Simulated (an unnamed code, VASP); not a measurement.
ZnS: VASP beside the unnamed code

```
Zn S
1.0
     0.00000    2.68387    2.68387
     2.68387    0.00000    2.68387
     2.68387    2.68387    0.00000
Zn S
1 1
Direct
  0.75000 0.75000 0.75000
  0.00000 0.00000 0.00000
```

Alike in both runs: task single point; functional r2SCANh; k mesh 5 × 5 × 5; occupations fermi-dirac, width 0.05 eV; no spin polarisation.

|  | VASP | unnamed code |
| --- | --- | --- |
| version | VASP 6.6.1 | unnamed code |
| potentials or method | VASP PAW PBE potentials, release 64 (Zn, S) | unnamed-code PAW |
| plane-wave cutoff (eV) | 520 | 500 |
| valence electrons in the cell | 18 | 18 |

|  | VASP | unnamed code | unnamed code less VASP |
| --- | --- | --- | --- |
| gap on the k mesh at the Fermi level (eV) | 3.45 | 3.43 | -0.015 |
| least direct gap on the mesh (eV) | 3.45 | 3.43 | -0.015 |
| pressure (GPa) | 1.1 | 1.1 | +0.07 |

VASP's potentials were made for PBE, not for r2SCANh. The functional is the same, so the differences come from potentials, cutoffs and numerics.

Noted on the unnamed code's run: odd divisions of the mesh miss points on the zone boundary, where band edges often lie, so the gap on the mesh can be too wide.

How long it took:

- unnamed code: 11 s of wall time on 2 threads of an Arm Neoverse V2, started by `dft run input.yaml --threads 2 --pin off --max-ram 5632MiB --backend cpu --events-out ev --progress --plain --runs-dir out`.

Each run was timed once on a host shared with other jobs, which can slow it. A run may also have computed things that aren't shown. The unnamed code was a development build. These times show the scale of the cost.
